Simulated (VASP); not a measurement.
# SnS2 in VASP: a series of runs, part 2 of 2

VASP 6.6.1. Earlier steps stand in the parts before.

**3. Single point, PBE+D3(BJ)**

This run uses another cell than the first one, of 114.03 Å³/atom, 0.886 times its volume.

Contents of INCAR:

```
SYSTEM = SnS2
  ALGO = Normal
  DIPOL = 0.5 0.5 0.500
  EDIFF = 1E-6
  ENCUT = 400
  GGA = PE
  GGA_COMPAT = .False.
  IDIPOL = 3
  ISIF = 2
  ISMEAR = 0
  IVDW = 12
  LASPH = .True.
  LCHARG = .True.
  LDIPOL = .True.
  LELF = .True.
  LREAL = .False.
  LVACPOTAV = .True.
  LVHAR = .True.
  LWAVE = .False.
  NBANDS = 20
  NELM = 120
  NELMDL = -8
  PREC = Accurate
  SIGMA = 0.02
```

Contents of KPOINTS:

```
k-points
0
Gamma
  9 9 1
  0 0 0
```

Contents of POSCAR:

```
SnS2
1.0
    3.5180000000      0.0000000000      0.0000000000
   -1.7590000000      3.0466773705      0.0000000000
    0.0000000000      0.0000000000     31.9155374534
S Sn
2 1
Direct
    0.0000000000      0.0000000000      0.4535166283
    0.6666666667      0.3333333333      0.5465120856
    0.3333333333      0.6666666667      0.5000147042
```

Potentials or basis: VASP PAW PBE potentials, release 64 (S, Sn_d).

Command:

```sh
$ cat potpaw_PBE.64/S/POTCAR potpaw_PBE.64/Sn_d/POTCAR > POTCAR
$ mpirun -np 1 vasp_std > vasp.out
```

OUTCAR:

```text
SYSTEM = SnS2
   EDIFF = 1E-6
   ENCUT = 400
   GGA = PE
   ISIF = 2
   ISMEAR = 0
   IVDW = 12
   LASPH = .True.
   LREAL = .False.
   NELM = 120
   NELMDL = -8
   PREC = Accurate
 IVDW          = 12

 ion  position               nearest neighbor table
   1  0.000  0.000  0.454-   3 2.52   3 2.52   3 2.52
   2  0.667  0.333  0.547-   3 2.52   3 2.52   3 2.52
   3  0.333  0.667  0.500-   2 2.52   2 2.52   2 2.52   1 2.52   1 2.52   1 2.52

  LATTYP: Found a hexagonal cell.
 ALAT       =     3.5180000000
 C/A-ratio  =     9.0720686337

  Lattice vectors:

 A1 = (   3.5180000000,   0.0000000000,   0.0000000000)
 A2 = (  -1.7590000000,   3.0466773705,   0.0000000000)
 A3 = (   0.0000000000,   0.0000000000,  31.9155374534)

Analysis of symmetry for initial positions (statically):
=====================================================================
 Subroutine PRICEL returns:
 Original cell was already a primitive cell.

 Routine SETGRP: Setting up the symmetry group for a
 hexagonal supercell.

 Subroutine GETGRP returns: Found 12 space group operations
 (whereof  6 operations were pure point group operations)
 out of a pool of 24 trial point group operations.

The static configuration has the point symmetry C_3v.
 The point group associated with its full space group is D_3d.

Analysis of symmetry for dynamics (positions and initial velocities):
=====================================================================
 Subroutine PRICEL returns:
 Original cell was already a primitive cell.

 Routine SETGRP: Setting up the symmetry group for a
 hexagonal supercell.

 Subroutine GETGRP returns: Found 12 space group operations
 (whereof  6 operations were pure point group operations)
 out of a pool of 24 trial point group operations.

The dynamic configuration has the point symmetry C_3v.
 The point group associated with its full space group is D_3d.
[... 110 lines left out ...]
  Fermi-wavevector in a.u.,A,eV,Ry     =   0.693465  1.310459  6.542953  0.480894
  Thomas-Fermi vector in A             =   1.775686
   LORBIT       =      0    0 simple, 1 ext, 2 COOP (PROOUT), +10 PAW based schemes
   GGA     = PE    functional components
   LHFCALC =     F    Hartree Fock is set to
   AEXX    =    0.0000 exact exchange contribution
   IVDW    =    12    specifies the selected vdW correction
   LEPSILON=     F    determine dielectric tensor
   LRPA    =     F    only Hartree local field effects (RPA)
 non-spin polarized calculation
 Gauss-broadening in eV      SIGMA  =   0.02
  energy-cutoff  :      400.00
  volume of cell :      342.08
 maximum number of plane-waves:      6236
 NGX is ok and might be reduce to    24
   NGX = 11   NGY = 11   NGZ =105

 dipolmoment           0.000000      0.000000     -0.000000 electrons x Angstroem

 number of electron      26.0000015 magnetization

 dipolmoment           0.000000      0.000000      0.000151 electrons x Angstroem

 Free energy of the ion-electron system (eV)
  ---------------------------------------------------
  ext. energy  EPLUGINS =         0.00000000
  ---------------------------------------------------
  free energy    TOTEN  =       -12.99754934 eV

  energy without entropy =      -12.99754934  energy(sigma->0) =      -12.99754934

 E-fermi :  -4.1377     XC(G=0):  -2.1735

 val. band max:       -4.2659749146   @ k =   0.1111   0.0000   0.0000
 cond. band min:      -2.5846243892   @ k =   0.4444   0.0000   0.0000
 fundamental gap:      1.6813505254
 Fermi energy:        -4.1377266973

 k-point     1 :       0.0000    0.0000    0.0000
  band No.  band energies     occupation
      1     -25.2238      2.00000
      2     -25.2238      2.00000
      3     -25.1534      2.00000
      4     -25.1177      2.00000
      5     -25.1177      2.00000
      6     -18.4783      2.00000
[... 265 lines left out ...]
     19       5.1715      0.00000
     20       5.1733      0.00000

------------------------ aborting loop because EDIFF is reached ----------------------------------------

 vacuum level on the upper side and lower side of the slab       (xc-potential included)        -0.133        -0.134

 Edisp (eV)   -0.75924

 E8    (eV) :    -0.3329

  FORCE on cell =-STRESS in cart. coord.  units (eV):
  Direction    XX          YY          ZZ          XY          YZ          ZX
  --------------------------------------------------------------------------------------
  -------------------------------------------------------------------------------------
  Total       3.70480     3.70480     1.87104     0.00000     0.00000     0.00000
  in kB      17.35206    17.35206     8.76334     0.00000     0.00000     0.00000
  external pressure =       14.49 kB  Pullay stress =        0.00 kB

 VOLUME and BASIS-vectors are now :
 -----------------------------------------------------------------------------
  energy-cutoff  :      400.00
  volume of cell :      342.08
      direct lattice vectors                 reciprocal lattice vectors
     3.518000000  0.000000000  0.000000000     0.284252416  0.164113209  0.000000000
    -1.759000000  3.046677370  0.000000000     0.000000000  0.328226418  0.000000000
     0.000000000  0.000000000 31.915537453     0.000000000  0.000000000  0.031332701

 POSITION                                       TOTAL-FORCE (eV/Angst)
 -----------------------------------------------------------------------------------
      0.00000      0.00000     14.47423        -0.000000     -0.000000     -0.640111
      1.75900      1.01556     17.44223         0.000000      0.000000      0.640111
     -0.00000      2.03112     15.95824        -0.000000      0.000000      0.000000
 -----------------------------------------------------------------------------------
    total drift:                               -0.000000      0.000000      0.021894

  FREE ENERGIE OF THE ION-ELECTRON SYSTEM (eV)
  ---------------------------------------------------
  free  energy   TOTEN  =       -13.7567939329 eV

  energy  without entropy=      -13.7567939329  energy(sigma->0) =      -13.75679393

 vacuum level on the upper side and lower side of the slab         2.211         2.208
```

OSZICAR:

```text
N       E                     dE             d eps       ncg     rms          rms(c)
DAV:   1     0.177397922768E+03    0.17740E+03   -0.96384E+03   576   0.816E+02
DAV:   2     0.876399377085E+01   -0.16863E+03   -0.16244E+03   636   0.208E+02
DAV:   3    -0.127802334416E+02   -0.21544E+02   -0.21441E+02   612   0.877E+01
[... 16 lines left out ...]
DAV:  20    -0.129975333486E+02   -0.28110E-04   -0.69240E-07   496   0.406E-03    0.196E-03
DAV:  21    -0.129975391143E+02   -0.57657E-05   -0.10496E-07   556   0.206E-03    0.101E-03
DAV:  22    -0.129975466819E+02   -0.75676E-05   -0.12268E-07   492   0.106E-03    0.117E-03
DAV:  23    -0.129975484133E+02   -0.17314E-05   -0.32356E-08   532   0.690E-04    0.300E-04
DAV:  24    -0.129975493416E+02   -0.92836E-06   -0.13858E-08   520   0.571E-04
   1 F= -.13756794E+02 E0= -.13756794E+02  d E =-.115974E-20
```

Run time: 43 s. Hardware: 1 thread of Intel Xeon 6975P-C (Granite Rapids), shared host; peak memory 0.35 GiB.

What came out:

```
Free energy                            : -13.7568 eV
Largest force                          : 0.640 eV/Å
Band gap on the k mesh                 : 1.68 eV, indirect (least direct gap 2.04 eV)
Dispersion energy per atom             : -0.253 eV
Ionisation potential of the upper face : 6.48 eV
```

Forces on the atoms (eV/Å):
```
S    0.000  0.000 -0.640
S    0.000  0.000  0.640
Sn   0.000  0.000  0.000
```

Levels at points of the mesh, in eV from the valence-band top:
```tsv
k point	band 11	band 12	band 13	band 14	band 15	band 16
(0.00, 0.00, 0.00)	-0.49	-0.06	-0.06	2.99	4.12	5.73
```

Caveat: spin-orbit coupling is left out, which moves the levels of the heavy elements.

**4. Single point, PBE+D3(BJ)**

This run uses another cell than the first one, of 114.03 Å³/atom, 0.886 times its volume.

Contents of INCAR:

```
SYSTEM = SnS2
PREC     = Accurate       ! precision mode
ENCUT    = 400            ! plane-wave cutoff, eV
EDIFF    = 1E-6           ! SCF threshold, eV
ISMEAR   = 0              ! smearing method
SIGMA    = 0.02           ! smearing width, eV
LREAL    = .False.        ! projectors in reciprocal space
LASPH    = .True.         ! aspherical terms in the spheres
NELM     = 120            ! most SCF steps
ALGO     = Normal         ! electronic algorithm
ISIF     = 2              ! what is computed and relaxed
LWAVE    = .False.        ! write WAVECAR
LCHARG   = .False.        ! write CHGCAR
LDIPOL   = .True.       
IDIPOL   = 3            
DIPOL    = 0.5 0.5 0.500
GGA      = PE             ! functional
IVDW     = 12             ! dispersion correction
NBANDS   = 20             ! bands
GGA_COMPAT= .False.      
NELMDL   = -8
```

Contents of KPOINTS:

```
Automatic mesh
0
Gamma
  9 9 1
  0 0 0
```

Contents of POSCAR:

```
SnS2
1.0
    3.5180000000      0.0000000000      0.0000000000
   -1.7590000000      3.0466773705      0.0000000000
    0.0000000000      0.0000000000     31.9155374534
S Sn
2 1
Direct
    0.0000000000      0.0000000000      0.4510883440
    0.6666666667      0.3333333333      0.5489403700
    0.3333333333      0.6666666667      0.5000147224
```

Potentials or basis: VASP PAW PBE potentials, release 64 (S, Sn_d).

Command:

```sh
$ cat potpaw_PBE.64/S/POTCAR potpaw_PBE.64/Sn_d/POTCAR > POTCAR
$ mpirun -np 1 vasp_std > vasp.out
```

OUTCAR:

```text
SYSTEM = SnS2
   PREC = Accurate
   ENCUT = 400
   EDIFF = 1E-6
   ISMEAR = 0
   LREAL = .False.
   LASPH = .True.
   NELM = 120
   ISIF = 2
   GGA = PE
   IVDW = 12
   NELMDL = -8
 IVDW          = 12

 ion  position               nearest neighbor table
   1  0.000  0.000  0.451-   3 2.56   3 2.56   3 2.56
   2  0.667  0.333  0.549-   3 2.56   3 2.56   3 2.56
   3  0.333  0.667  0.500-   2 2.56   2 2.56   2 2.56   1 2.56   1 2.56   1 2.56

  LATTYP: Found a hexagonal cell.
 ALAT       =     3.5180000000
 C/A-ratio  =     9.0720686337

  Lattice vectors:

 A1 = (   3.5180000000,   0.0000000000,   0.0000000000)
 A2 = (  -1.7590000000,   3.0466773705,   0.0000000000)
 A3 = (   0.0000000000,   0.0000000000,  31.9155374534)

Analysis of symmetry for initial positions (statically):
=====================================================================
 Subroutine PRICEL returns:
 Original cell was already a primitive cell.

 Routine SETGRP: Setting up the symmetry group for a
 hexagonal supercell.

 Subroutine GETGRP returns: Found 12 space group operations
 (whereof  6 operations were pure point group operations)
 out of a pool of 24 trial point group operations.

The static configuration has the point symmetry C_3v.
 The point group associated with its full space group is D_3d.

Analysis of symmetry for dynamics (positions and initial velocities):
=====================================================================
 Subroutine PRICEL returns:
 Original cell was already a primitive cell.

 Routine SETGRP: Setting up the symmetry group for a
 hexagonal supercell.

 Subroutine GETGRP returns: Found 12 space group operations
 (whereof  6 operations were pure point group operations)
 out of a pool of 24 trial point group operations.

The dynamic configuration has the point symmetry C_3v.
 The point group associated with its full space group is D_3d.

 Subroutine INISYM returns: Found 12 space group operations
 (whereof  6 operations are pure point group operations),
 and found     1 'primitive' translations

----------------------------------------------------------------------------------------

                                     Primitive cell

  volume of cell :     342.0775

  direct lattice vectors                    reciprocal lattice vectors
     3.518000000  0.000000000  0.000000000     0.284252416  0.164113209  0.000000000
    -1.759000000  3.046677370  0.000000000     0.000000000  0.328226418  0.000000000
     0.000000000  0.000000000 31.915537453     0.000000000  0.000000000  0.031332701

  length of vectors
     3.518000000  3.518000000 31.915537453     0.328226418  0.328226418  0.031332701

  position of ions in fractional coordinates (direct lattice)
     0.000000000  0.000000000  0.451088344
     0.666666667  0.333333333  0.548940370
     0.333333333  0.666666667  0.500014722

  ion indices of the primitive-cell ions
   primitive index   ion index
                 1           1
                 2           2
                 3           3

----------------------------------------------------------------------------------------

[... 31 lines left out ...]
  0.111111  0.111111  0.000000      6.000000
  0.222222  0.111111  0.000000     12.000000
  0.333333  0.111111  0.000000     12.000000
  0.444444  0.111111  0.000000      6.000000
  0.222222  0.222222  0.000000      6.000000
  0.333333  0.222222  0.000000     12.000000
  0.333333  0.333333  0.000000      2.000000
   k-points           NKPTS =     12   k-points in BZ     NKDIM =     12   number of bands    NBANDS=     20
   number of dos      NEDOS =    301   number of ions     NIONS =      3
   total plane-waves  NPLWV = 120960
   dimension x,y,z NGX =    24 NGY =   24 NGZ =  210
   dimension x,y,z NGXF=    48 NGYF=   48 NGZF=  420
   ions per type =               2   1
   NGX,Y,Z   is equivalent  to a cutoff of  11.34, 11.34, 10.94 a.u.
   NGXF,Y,Z  is equivalent  to a cutoff of  22.68, 22.68, 21.88 a.u.
 SYSTEM =  SnS2
   PREC   = accura    normal or accurate (medium, high low for compatibility)
   ISTART =      0    job   : 0-new  1-cont  2-samecut
   ICHARG =      2    charge: 1-file 2-atom 10-const
   ISPIN  =      1    spin polarized calculation?
   LNONCOLLINEAR =      F non collinear calculations
   LSORBIT =      F    spin-orbit coupling
   LASPH  =      T    aspherical Exc in radial PAW
   ENCUT  =  400.0 eV  29.40 Ry    5.42 a.u.   5.74  5.74 52.05*2*pi/ulx,y,z
   NELM   =    120;   NELMIN=  2; NELMDL= -8     # of ELM steps
   EDIFF  = 0.1E-05   stopping-criterion for ELM
   LREAL  =      F    real-space projection
   EDIFFG = 0.1E-04   stopping-criterion for IOM
   NSW    =      0    number of steps for IOM
   IBRION =     -1    ionic relax: 0-MD 1-quasi-New 2-CG
   NFREE  =      0    steps in history (QN), initial steepest desc. (CG)
   ISIF   =      2    stress and relaxation
   ISYM   =      2    0-nonsym 1-usesym 2-fastsym
   POTIM  = 0.5000    time-step for ionic-motion
   TEBEG  =    0.0;   TEEND  =   0.0 temperature during run
   PSTRESS=    0.0 pullay stress
   NELECT =      26.0000    total number of electrons
   NUPDOWN=      -1.0000    fix difference up-down
   EMIN   =  10.00;   EMAX   =-10.00  energy-range for DOS
   EFERMI =   0.00;   METHOD = LEGACY
   ISMEAR =     0;   SIGMA  =   0.02  broadening in eV -4-tet -1-fermi 0-gaus
   EFERMI_NEDOS =   21; number of points for ismear=-14 and -15
   IALGO  =     38    algorithm
   IMIX   =      4    mixing-type and parameters
     AMIX     =   0.40;   BMIX     =  1.00
     AMIX_MAG =   1.60;   BMIX_MAG =  1.00
  volume/ion in A,a.u.               =     114.03       769.48
  Fermi-wavevector in a.u.,A,eV,Ry     =   0.693465  1.310459  6.542953  0.480894
  Thomas-Fermi vector in A             =   1.775686
   LORBIT       =      0    0 simple, 1 ext, 2 COOP (PROOUT), +10 PAW based schemes
   GGA     = PE    functional components
   LHFCALC =     F    Hartree Fock is set to
   AEXX    =    0.0000 exact exchange contribution
   IVDW    =    12    specifies the selected vdW correction
   LEPSILON=     F    determine dielectric tensor
   LRPA    =     F    only Hartree local field effects (RPA)
 non-spin polarized calculation
 Gauss-broadening in eV      SIGMA  =   0.02
  energy-cutoff  :      400.00
  volume of cell :      342.08
 maximum number of plane-waves:      6236
 NGX is ok and might be reduce to    24
   NGX = 11   NGY = 11   NGZ =105

 dipolmoment           0.000000      0.000000     -0.000000 electrons x Angstroem

 number of electron      26.0000016 magnetization

 dipolmoment           0.000000      0.000000      0.000159 electrons x Angstroem

 Free energy of the ion-electron system (eV)
  ---------------------------------------------------
  ext. energy  EPLUGINS =         0.00000000
  ---------------------------------------------------
  free energy    TOTEN  =       -13.03159775 eV

  energy without entropy =      -13.03159775  energy(sigma->0) =      -13.03159775

 E-fermi :  -3.9261     XC(G=0):  -2.2010

 val. band max:       -4.0940543340   @ k =   0.1111   0.0000   0.0000
 cond. band min:      -2.7125535866   @ k =   0.4444   0.0000   0.0000
 fundamental gap:      1.3815007474
 Fermi energy:        -3.9260572552

 k-point     1 :       0.0000    0.0000    0.0000
  band No.  band energies     occupation
      1     -25.1776      2.00000
      2     -25.1776      2.00000
      3     -25.1041      2.00000
      4     -25.0716      2.00000
      5     -25.0716      2.00000
      6     -18.1190      2.00000
[... 265 lines left out ...]
     19       5.3698      0.00000
     20       5.3720      0.00000

------------------------ aborting loop because EDIFF is reached ----------------------------------------

 vacuum level on the upper side and lower side of the slab       (xc-potential included)        -0.007        -0.009

 Edisp (eV)   -0.74655

 E8    (eV) :    -0.3272

  FORCE on cell =-STRESS in cart. coord.  units (eV):
  Direction    XX          YY          ZZ          XY          YZ          ZX
  --------------------------------------------------------------------------------------
  -------------------------------------------------------------------------------------
  Total       2.50466     2.50466    -1.09671    -0.00000     0.00000     0.00000
  in kB      11.73101    11.73101    -5.13663    -0.00000     0.00000     0.00000
  external pressure =        6.11 kB  Pullay stress =        0.00 kB

 VOLUME and BASIS-vectors are now :
 -----------------------------------------------------------------------------
  energy-cutoff  :      400.00
  volume of cell :      342.08
      direct lattice vectors                 reciprocal lattice vectors
     3.518000000  0.000000000  0.000000000     0.284252416  0.164113209  0.000000000
    -1.759000000  3.046677370  0.000000000     0.000000000  0.328226418  0.000000000
     0.000000000  0.000000000 31.915537453     0.000000000  0.000000000  0.031332701

 POSITION                                       TOTAL-FORCE (eV/Angst)
 -----------------------------------------------------------------------------------
      0.00000      0.00000     14.39673        -0.000000      0.000000      0.342259
      1.75900      1.01556     17.51973        -0.000000      0.000000     -0.342259
     -0.00000      2.03112     15.95824         0.000000     -0.000000     -0.000000
 -----------------------------------------------------------------------------------
    total drift:                               -0.000000      0.000000      0.022592

  FREE ENERGIE OF THE ION-ELECTRON SYSTEM (eV)
  ---------------------------------------------------
  free  energy   TOTEN  =       -13.7781432484 eV

  energy  without entropy=      -13.7781432484  energy(sigma->0) =      -13.77814325

 vacuum level on the upper side and lower side of the slab         2.197         2.195
```

Wall time 42 s (1 thread of Intel Xeon 6975P-C (Granite Rapids), shared host); peak memory 0.34 GiB.

What came out:

```yaml
Free_energy: -13.7781 eV
Largest_force: 0.342 eV/Å
Band_gap_on_the_k_mesh: 1.38 eV, indirect (least direct gap 1.81 eV)
Dispersion_energy_per_atom: -0.249 eV
```

Forces on the atoms (eV/Å):
```
S    0.000  0.000  0.342
S    0.000  0.000 -0.342
Sn   0.000  0.000  0.000
```

Levels at points of the mesh, in eV from the valence-band top:
```tsv
k point	band 11	band 12	band 13	band 14	band 15	band 16
(0.00, 0.00, 0.00)	-0.40	-0.02	-0.02	2.64	4.17	5.72
```

Caveat: spin-orbit coupling is left out, which moves the levels of the heavy elements.
